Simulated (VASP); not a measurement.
Set up this calculation in VASP 6.6.1, as the native input.

```yaml
Task: single point
Functional: PBE
Potentials_or_basis: VASP PAW PBE potentials, release 64 (Ti_sv, N)
Cutoff: 600 eV
k_mesh: 18 × 18 × 18
Occupations: gaussian, width 0.1 eV
Spin: no spin polarisation
Dipole_correction: no
Further_INCAR_settings: ALGO = Normal; EDIFF = 1e-06; NBANDS = 16
```

The structure of TiN lies in POSCAR:

```
TiN
1.0
    0.0000000000      2.1233522654      2.1233522654
    2.1233522654      0.0000000000      2.1233522654
    2.1233522654      2.1233522654      0.0000000000
Ti N
1 1
Direct
    0.0000000000      0.0000000000      0.0000000000
    0.5000000000      0.5000000000      0.5000000000
```

One way to write it, as run:

INCAR

```
SYSTEM = TiN
PREC     = Accurate       ! precision mode
ENCUT    = 600            ! plane-wave cutoff, eV
EDIFF    = 1E-6           ! SCF threshold, eV
ISMEAR   = 0              ! smearing method
SIGMA    = 0.1            ! smearing width, eV
LREAL    = .False.        ! projectors in reciprocal space
LASPH    = .True.         ! aspherical terms in the spheres
NELM     = 120            ! most SCF steps
ALGO     = Normal         ! electronic algorithm
ISIF     = 2              ! what is computed and relaxed
LWAVE    = .False.        ! write WAVECAR
LCHARG   = .False.        ! write CHGCAR
GGA      = PE             ! functional
NBANDS   = 16             ! bands
GGA_COMPAT= .False.
```

KPOINTS

```
regular mesh
0
Gamma
  18 18 18
  0 0 0
```

Potentials or basis: VASP PAW PBE potentials, release 64 (Ti_sv, N).

Command:

```console
$ cat potpaw_PBE.64/Ti_sv/POTCAR potpaw_PBE.64/N/POTCAR > POTCAR
$ mpirun -np 1 vasp_std > vasp.out
```

Results of the run:

The pressure is 0.4 GPa and the band gap on the k mesh is zero (an odd number of electrons rules out a gap without spin polarisation).

Caveat: an odd number of electrons without spin polarisation forces a metal; a magnetic or distorted state may lie lower.

Wall time 54 s on 1 thread of Intel(R) Xeon(R) Processor (Emerald Rapids), on a shared host, peak memory 0.19 GiB.
